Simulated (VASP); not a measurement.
# BeS2 (P4mm) in VASP: relaxation of cell and atoms with PBE

Aim: the relaxation of cell and atoms of BeS2 with PBE.

All numbers are computed with VASP 6.6.1; they aren't measurements. Logs are shortened: lines on timing, memory, paths and dates and some standing lists are left out, and cuts for length are marked.

## 1. The cell of the first run

It takes space group P4mm (No. 99, tetragonal). The conventional cell has a = 3.707 Å, b = 3.707 Å, c = 4.446 Å, α = 90.00°, β = 90.00°, γ = 90.00°. Be (site symmetry 4mm) has 4 S at 2.43 Å within 3.2 Å. Within 3.2 Å of S (site symmetry 2mm) lie 2 Be at 2.43 Å and 4 S at 2.62 Å.

The cell was generated, and may not be a known phase.

## 2. Relaxation of cell and atoms, PBE

File INCAR:

```
SYSTEM = BeS2
  ALGO = Normal
  EDIFF = 1E-7
  EDIFFG = -0.08
  ENCUT = 600
  GGA = PE
  GGA_COMPAT = .False.
  IBRION = 2
  ISIF = 3
  ISMEAR = 0
  LASPH = .True.
  LCHARG = .False.
  LREAL = .False.
  LWAVE = .False.
  NELM = 120
  NELMIN = 4
  NSW = 36
  PREC = Accurate
  SIGMA = 0.2
```

File KPOINTS:

```
k-points
0
Gamma
  5 5 5
  0 0 0
```

File POSCAR:

```
BeS2
1.0
    3.7071245500      0.0000000000      0.0000000000
    0.0000000000      3.7071245500      0.0000000000
    0.0000000000      0.0000000000      4.4457941300
Be S
1 2
Direct
    0.0000000000      0.0000000000      0.1373681800
    0.5000000000      0.0000000000      0.7847964800
    0.0000000000      0.5000000000      0.7847964800
```

Potentials or basis: VASP PAW PBE potentials, release 64 (Be, S).

The run is started by

```bash
$ cat potpaw_PBE.64/Be/POTCAR potpaw_PBE.64/S/POTCAR > POTCAR
$ mpirun -np 1 vasp_std > vasp.out
```

OUTCAR:

```text
SYSTEM = BeS2
   EDIFF = 1E-7
   EDIFFG = -0.08
   ENCUT = 600
   GGA = PE
   IBRION = 2
   ISIF = 3
   ISMEAR = 0
   LASPH = .True.
   LREAL = .False.
   NELM = 120
   NELMIN = 4
   NSW = 36
   PREC = Accurate

 ion  position               nearest neighbor table
   1  0.000  0.000  0.137-   2 2.43   3 2.43   3 2.43   2 2.43
   2  0.500  0.000  0.785-   1 2.43   1 2.43   3 2.62   3 2.62   3 2.62   3 2.62
   3  0.000  0.500  0.785-   1 2.43   1 2.43   2 2.62   2 2.62   2 2.62   2 2.62

  LATTYP: Found a simple tetragonal cell.
 ALAT       =     3.7071245500
 C/A-ratio  =     1.1992567474

  Lattice vectors:

 A1 = (   3.7071245500,   0.0000000000,   0.0000000000)
 A2 = (   0.0000000000,   3.7071245500,   0.0000000000)
 A3 = (   0.0000000000,   0.0000000000,   4.4457941300)

Analysis of symmetry for initial positions (statically):
=====================================================================
 Subroutine PRICEL returns:
 Original cell was already a primitive cell.

 Routine SETGRP: Setting up the symmetry group for a
 simple tetragonal supercell.

 Subroutine GETGRP returns: Found  8 space group operations
 (whereof  8 operations were pure point group operations)
 out of a pool of 16 trial point group operations.

The static configuration has the point symmetry C_4v.

Analysis of symmetry for dynamics (positions and initial velocities):
=====================================================================
 Subroutine PRICEL returns:
 Original cell was already a primitive cell.

 Routine SETGRP: Setting up the symmetry group for a
 simple tetragonal supercell.

 Subroutine GETGRP returns: Found  8 space group operations
 (whereof  8 operations were pure point group operations)
 out of a pool of 16 trial point group operations.

The dynamic configuration has the point symmetry C_4v.

 Subroutine INISYM returns: Found  8 space group operations
 (whereof  8 operations are pure point group operations),
 and found     1 'primitive' translations

----------------------------------------------------------------------------------------

                                     Primitive cell

  volume of cell :      61.0975

  direct lattice vectors                    reciprocal lattice vectors
     3.707124550  0.000000000  0.000000000     0.269750850  0.000000000  0.000000000
     0.000000000  3.707124550  0.000000000     0.000000000  0.269750850  0.000000000
     0.000000000  0.000000000  4.445794130     0.000000000  0.000000000  0.224931693

[... 79 lines left out ...]
   LREAL  =      F    real-space projection
   EDIFFG = -.8E-01   stopping-criterion for IOM
   NSW    =     36    number of steps for IOM
   IBRION =      2    ionic relax: 0-MD 1-quasi-New 2-CG
   NFREE  =      1    steps in history (QN), initial steepest desc. (CG)
   ISIF   =      3    stress and relaxation
   ISYM   =      2    0-nonsym 1-usesym 2-fastsym
   POTIM  = 0.5000    time-step for ionic-motion
   TEBEG  =    0.0;   TEEND  =   0.0 temperature during run
   PSTRESS=    0.0 pullay stress
   NELECT =      14.0000    total number of electrons
   NUPDOWN=      -1.0000    fix difference up-down
   EMIN   =  10.00;   EMAX   =-10.00  energy-range for DOS
   EFERMI =   0.00;   METHOD = LEGACY
   ISMEAR =     0;   SIGMA  =   0.20  broadening in eV -4-tet -1-fermi 0-gaus
   EFERMI_NEDOS =   21; number of points for ismear=-14 and -15
   IALGO  =     38    algorithm
   IMIX   =      4    mixing-type and parameters
     AMIX     =   0.40;   BMIX     =  1.00
     AMIX_MAG =   1.60;   BMIX_MAG =  1.00
  volume/ion in A,a.u.               =      20.37       137.44
  Fermi-wavevector in a.u.,A,eV,Ry     =   1.001789  1.893107 13.654552  1.003581
  Thomas-Fermi vector in A             =   2.134234
   LORBIT       =      0    0 simple, 1 ext, 2 COOP (PROOUT), +10 PAW based schemes
   GGA     = PE    functional components
   LHFCALC =     F    Hartree Fock is set to
   AEXX    =    0.0000 exact exchange contribution
   IVDW    =     0    specifies the selected vdW correction
   LEPSILON=     F    determine dielectric tensor
   LRPA    =     F    only Hartree local field effects (RPA)
 conjugate gradient relaxation of ions
 non-spin polarized calculation
 Gauss-broadening in eV      SIGMA  =   0.20
  energy-cutoff  :      600.00
  volume of cell :       61.10
 maximum number of plane-waves:      2081
 NGX is ok and might be reduce to    30

--------------------------------------- Ionic step        1  -------------------------------------------

 number of electron      14.0000002 magnetization

 Free energy of the ion-electron system (eV)
  ---------------------------------------------------
  ext. energy  EPLUGINS =         0.00000000
  ---------------------------------------------------
  free energy    TOTEN  =       -10.07188633 eV

  energy without entropy =      -10.04922327  energy(sigma->0) =      -10.06055480

------------------------ aborting loop because EDIFF is reached ----------------------------------------

  FORCE on cell =-STRESS in cart. coord.  units (eV):
  Direction    XX          YY          ZZ          XY          YZ          ZX
  --------------------------------------------------------------------------------------
  -------------------------------------------------------------------------------------
  Total       -0.1483427     -0.1483427     -5.5801890      0.0000000      0.0000000      0.0000000
  in kB       -3.8900311     -3.8900311   -146.3308136      0.0000000      0.0000000      0.0000000
  external PRESSURE =     -51.3702919 kB  Pullay stress =       0.0000000 kB
[... 602 lines left out ...]
 k-point    18 :       0.4000    0.4000    0.4000
  band No.  band energies     occupation
      1      -8.5027      2.00000
      2      -8.0224      2.00000
      3      -3.0032      2.00000
      4      -0.7152      2.00000
      5       0.4567      2.00000
      6       0.9602      2.00000
      7       4.8135      0.00913
      8       5.4973      0.00000
      9       6.8925      0.00000
     10       9.0301      0.00000
     11      12.0460      0.00000

[... ionic steps 4 to 14 ...]

--------------------------------------- Ionic step       15  -------------------------------------------

 number of electron      14.0000004 magnetization

------------------------ aborting loop because EDIFF is reached ----------------------------------------
[... 69 lines left out ...]
--------------------------------------- Ionic step       17  -------------------------------------------

 number of electron      14.0000004 magnetization

 Free energy of the ion-electron system (eV)
  ---------------------------------------------------
  ext. energy  EPLUGINS =         0.00000000
  ---------------------------------------------------
  free energy    TOTEN  =       -11.45798876 eV

  energy without entropy =      -11.43282578  energy(sigma->0) =      -11.44540727

 E-fermi :   2.2908     XC(G=0):  -8.1171

 val. band max:        2.1451692338   @ k =   0.0000   0.0000   0.2000
 cond. band min:       2.3168691008   @ k =   0.2000   0.0000   0.0000
 fundamental gap:      0.1716998670
 Fermi energy:         2.2907824908
[... 280 lines left out ...]
  FREE ENERGIE OF THE ION-ELECTRON SYSTEM (eV)
  ---------------------------------------------------
  free  energy   TOTEN  =       -11.4579887639 eV

  energy  without entropy=      -11.4328257810  energy(sigma->0) =      -11.44540727

 reached required accuracy - stopping structural energy minimisation
```

OSZICAR:

```text
N       E                     dE             d eps       ncg     rms          rms(c)
DAV:   1     0.650926162754E+02    0.65093E+02   -0.63695E+03   396   0.120E+03
DAV:   2    -0.471862759696E+01   -0.69811E+02   -0.65409E+02   553   0.184E+02
DAV:   3    -0.102225419412E+02   -0.55039E+01   -0.53468E+01   518   0.589E+01
[... 190 lines left out ...]
DAV:   7    -0.114579878335E+02   -0.69032E-05   -0.13122E-05   423   0.262E-02    0.291E-03
DAV:   8    -0.114579883144E+02   -0.48082E-06   -0.47086E-07   465   0.555E-03    0.226E-03
DAV:   9    -0.114579886411E+02   -0.32676E-06   -0.20950E-07   371   0.364E-03    0.646E-04
DAV:  10    -0.114579887837E+02   -0.14253E-06   -0.23430E-08   291   0.122E-03    0.496E-04
DAV:  11    -0.114579887639E+02    0.19701E-07   -0.22322E-09   198   0.489E-04
  17 F= -.11457989E+02 E0= -.11445407E+02  d E =-.803086E-02
```

CONTCAR:

```text
BeS2
   1.00000000000000
     3.9524690824828057    0.0000000000000000    0.0000000000000000
     0.0000000000000000    3.9524690824828057   -0.0000000000000000
     0.0000000000000000    0.0000000000000000    4.2201615601363480
  Be              S
     1     2
Direct
     0.0000000000000000    0.0000000000000000    0.0077342108784788
     0.5000000000000000    0.0000000000000000    0.8496134645607590
     0.0000000000000000    0.5000000000000000    0.8496134645607590

  0.00000000E+00  0.00000000E+00  0.00000000E+00
  0.00000000E+00  0.00000000E+00  0.00000000E+00
  0.00000000E+00  0.00000000E+00  0.00000000E+00
```

Run time: 4.2 min. Hardware: 1 thread of Intel Xeon (Emerald Rapids), shared host; peak memory 0.18 GiB.

Results:

```
Free energy                           : -11.4580 eV
Relaxed volume                        : 21.98 Å³/atom
Relaxed cell                          : a = 3.952 Å, b = 3.952 Å, c = 4.220 Å, α = 90.00°, β = 90.00°, γ = 90.00°
Space group after relaxing (to 0.1 Å) : P4mm (No. 99)
Energy gained by relaxing             : 462.0 meV/atom
Ionic steps                           : 17
Pressure after relaxing               : 0.2 GPa
Largest force after relaxing          : 0.018 eV/Å
Band gap on the k mesh                : zero (bands 7 and 8 overlap by 2.04 eV)
```

Forces in eV/Å, atoms in the order of the input:
```
Be   0.000  0.000  0.018
S    0.000  0.000 -0.009
S    0.000  0.000 -0.009
```

Stress tensor (GPa, compression positive):
```
0.13 0.00 0.00
0.00 0.13 0.00
0.00 0.00 0.27
```

The path:
```csv
step,energy change (eV),largest force (eV/Å),pressure (GPa),volume (Å³)
1,0.0000,1.9703,-5.14,61.10
2,-0.6938,1.4343,-0.93,55.35
3,-1.0013,0.5916,5.00,50.83
4,-0.4169,1.5041,24.36,41.88
5,-1.0257,0.2608,6.80,49.13
6,-1.1825,0.4577,-0.13,52.82
7,-1.1955,0.4352,1.28,51.99
8,-1.2294,0.4722,0.55,53.39
9,-1.3016,0.4564,-1.21,57.70
10,-1.3267,0.1987,-3.07,66.86
11,-1.3366,0.2827,-2.50,63.56
12,-1.3578,0.1615,-1.70,63.79
13,-1.3778,0.0904,0.01,64.22
14,-1.3781,0.1291,0.28,64.28
15,-1.3793,0.1189,0.27,64.45
16,-1.3824,0.0873,0.24,64.94
17,-1.3861,0.0184,0.18,65.93
```

Final structure:
```cif
data_structure
_symmetry_space_group_name_H-M 'P 1'
_symmetry_Int_Tables_number 1
_cell_length_a 3.9525
_cell_length_b 3.9525
_cell_length_c 4.2202
_cell_angle_alpha 90.000
_cell_angle_beta 90.000
_cell_angle_gamma 90.000
_cell_volume 65.93
loop_
_atom_site_label
_atom_site_type_symbol
_atom_site_fract_x
_atom_site_fract_y
_atom_site_fract_z
_atom_site_occupancy
Be1 Be 0.00000 0.00000 0.00773 1
S1 S 0.50000 0.00000 0.84961 1
S2 S 0.00000 0.50000 0.84961 1
```

Levels at points of the mesh, in eV from the Fermi level:
| k point | band 4 | band 5 | band 6 | band 7 | band 8 | band 9 | band 10 | band 11 |
| --- | --- | --- | --- | --- | --- | --- | --- | --- |
| (0.00, 0.00, 0.00) | -5.38 | -3.32 | 0.06 | 0.74 | 0.74 | 2.14 | 2.29 | 7.57 |

The gap in the log of VASP goes by the Fermi energy; the results here count the filled bands.